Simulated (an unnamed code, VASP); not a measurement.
TaBi: VASP beside the unnamed code

Contents of INCAR:

```
SYSTEM = TaBi
ALGO = Normal
EDIFF = 1E-6
ENCUT = 500
GGA = PE
GGA_COMPAT = .FALSE.
ISIF = 2
ISMEAR = -1
LASPH = .TRUE.
LCHARG = .FALSE.
LREAL = .FALSE.
LWAVE = .FALSE.
NBANDS = 20
NELM = 120
PREC = Accurate
SIGMA = 0.05
```

File KPOINTS:

```
k-points
0
G
  5 5 5
  0 0 0
```

POSCAR

```
TaBi
1.0
    0.0000000000      2.9443640000      2.9443640000
    2.9443640000      0.0000000000      2.9443640000
    2.9443640000      2.9443640000      0.0000000000
Bi Ta
1 1
Direct
    0.0000000000      0.0000000000      0.0000000000
    0.5000000000      0.5000000000      0.5000000000
```

Input for the unnamed code:

```yaml
crystal:
  lattice:
    - [0.0, 2.944364, 2.944364]
    - [2.944364, 0.0, 2.944364]
    - [2.944364, 2.944364, 0.0]
  atoms:
    - { symbol: Bi, position: [0.0, 0.0, 0.0] }
    - { symbol: Ta, position: [0.5, 0.5, 0.5] }
  symmetry: { tolerance: 0.0003 }
kpoints:
  mp_grid: { grid: [5, 5, 5], shift: [0, 0, 0] }
magnetization:
  spin_polarized: false
scf:
  occupations: { method: fermi_dirac, width: 0.05 }
hamiltonian:
  pseudopotentials: { kind: paw }
  xc: pbe
basis:
  ecutwfc: 420
output:
  forces: true
  stress: true
  eigenvalues: true
```

Alike in both runs: task single point; functional PBE; k mesh 5 × 5 × 5; occupations fermi-dirac, width 0.05 eV; no spin polarisation.

|  | VASP | unnamed code |
| --- | --- | --- |
| version | VASP 6.6.1 | unnamed code |
| potentials or method | VASP PAW PBE potentials, release 64 (Bi_d, Ta_pv) | PAW plane waves |
| plane-wave cutoff (eV) | 500 | 420 |
| valence electrons in the cell | 26 | 28 |

```csv
,VASP,unnamed code,unnamed code less VASP
gap on the k mesh at the Fermi level (eV),none,none,-
pressure (GPa),-2.7,-2.7,+0.01
```

A gap of «none» marks a metal or a gap that the smearing closes. The functional is the same, so the differences come from potentials, cutoffs and numerics. VASP's potentials hold 26 valence electrons a cell and the unnamed code's 28, so a difference there can come from the potentials and not from the codes.

The k mesh is coarse, so the values compare programs but aren't converged. Neither program's run includes spin-orbit coupling.
